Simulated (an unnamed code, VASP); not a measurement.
## F in VASP and in the unnamed code

```
F
1.0
     0.00000    2.33193    2.33193
     2.33193    0.00000    2.33193
     2.33193    2.33193    0.00000
F
2
Direct
  0.87500 0.87500 0.87500
  0.12500 0.12500 0.12500
```

Change from the starting cell: volume scaled by 1, crystal datasets.

Alike in both runs: task single point; functional LDA; k mesh 14 × 14 × 14; occupations fermi-dirac, width 0.1 eV; no spin polarisation.

|  | VASP | unnamed code |
| --- | --- | --- |
| version | VASP 6.6.1 | unnamed code |
| potentials or method | VASP PAW LDA potentials, release 64 (F), cutoff 520 eV | all-electron PAW with datasets made for the crystal, scalar-relativistic |

```tsv
	VASP	unnamed code	unnamed code less VASP
pressure (GPa)	-0.5	-0.1	+0.43
```

LDA's correlation is that of Perdew and Zunger in VASP and of Perdew and Wang (1992) in the unnamed code. The unnamed code ran all-electron here, and VASP with PAW potentials.

Cost of the runs:

- unnamed code: 4.4 s of wall time on 1 thread of an Arm Neoverse V2, started by `dft run input.yaml --threads 1 --pin off --max-ram 2048MiB --backend cpu --events-out ev --progress --plain --runs-dir out`.

Each time is that of a single run on a host shared with other jobs, which can slow it. A time includes anything else that the run computed. The unnamed code was a development build.
